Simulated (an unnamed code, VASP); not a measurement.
# SnSe in VASP and in the unnamed code

Contents of POSCAR:

```
SnSe
1.0
    0.0000000000      2.9120497591      3.0253233071
    2.9120497591      0.0000000000      3.0253233071
    2.9120497591      2.9120497591      0.0000000000
Sn Se
1 1
Direct
    0.0000000000      0.0000000000      0.0000000000
    0.5000000000      0.5000000000      0.5000000000
```

INCAR.step1

```
SYSTEM = SnSe
PREC = Accurate
ENCUT = 400
EDIFF = 1E-5
ISMEAR = -1
SIGMA = 0.02
LREAL = .FALSE.
LASPH = .TRUE.
NELM = 120
ALGO = Normal
ISIF = 2
LWAVE = .TRUE.
NBANDS = 17
GGA = PE
GGA_COMPAT = .FALSE.
```

Contents of INCAR.step2:

```
SYSTEM = SnSe
PREC = Accurate
ENCUT = 400
EDIFF = 1E-6
ISMEAR = -1
SIGMA = 0.02
LREAL = .FALSE.
LASPH = .TRUE.
NELM = 120
ALGO = Normal
ISIF = 2
LWAVE = .FALSE.
LCHARG = .TRUE.
GGA = PE
LHFCALC = .TRUE.
HFSCREEN = 0.2079
PRECFOCK = Normal
LELF = .TRUE.
LVHAR = .TRUE.
NBANDS = 17
ISTART = 1
GGA_COMPAT = .FALSE.
```

Contents of KPOINTS:

```
regular mesh
0
G
  6 6 6
  0 0 0
```

Input for the unnamed code:

```yaml
crystal:
  lattice:
    - [0.0, 2.9120497591, 3.0253233071]
    - [2.9120497591, 0.0, 3.0253233071]
    - [2.9120497591, 2.9120497591, 0.0]
  atoms:
    - { symbol: Sn, position: [0.0, 0.0, 0.0] }
    - { symbol: Se, position: [0.5, 0.5, 0.5] }
kpoints:
  mp_grid: { grid: [6, 6, 6] }
  band_path:
    path:
      - [0.0, 0.0, 0.0]
      - [0.5, 0.0, 0.5]
      - [0.625, 0.25, 0.625]
      - [0.375, 0.375, 0.75]
      - [0.5, 0.5, 0.5]
      - [0.5, 0.25, 0.75]
      - [0.5, 0.475, 0.525]
      - [0.065104, 0.06543, -0.486328]
      - [-0.036296, 0.031576, 0.493978]
    npoints: 1
hamiltonian:
  xc: hse06
scf:
  occupations: { method: fermi_dirac, width: 0.02 }
  n_extra_bands: 4
output:
  forces: true
  stress: true
  eigenvalues: true
```

Change from the starting cell: epitaxial_xy strain -3.0%.

Alike in both runs: task single point; functional HSE06; k mesh 6 × 6 × 6; occupations fermi-dirac, width 0.02 eV; no spin polarisation.

```csv
,VASP,unnamed code
version,VASP 6.6.1,unnamed code
potentials or method,"VASP PAW PBE potentials, release 64 (Sn_d, Se)","plane waves, PAW"
plane-wave cutoff (eV),400,420
valence electrons in the cell,20,30
```

VASP gave:

```
gap on the k mesh at the Fermi level (eV)                     : 0.77
pressure (GPa)                                                : 3.1
traceless stress, the component that is largest in VASP (GPa) : -3.68
```

Problem. Which values does the unnamed code return?

Solution. gap on the k mesh at the Fermi level (eV): 0.78; pressure (GPa): 3.2; traceless stress, the component that is largest in VASP (GPa): -3.69.

VASP's potentials hold 20 valence electrons a cell and the unnamed code's 30, so a difference there can come from the potentials and not from the codes. The unnamed code's warnings: stress exchange threshold loose, stress scf threshold loose.

How long it took:

- unnamed code: 47 s of wall time on 1 NVIDIA H100 GPU, with 2 threads of an AMD EPYC 7R13 (Zen 3).

Each time is that of a single run on a shared host, so it is rough. A run may also have computed things that aren't shown. The unnamed code was a development build. These times show the scale of the cost.
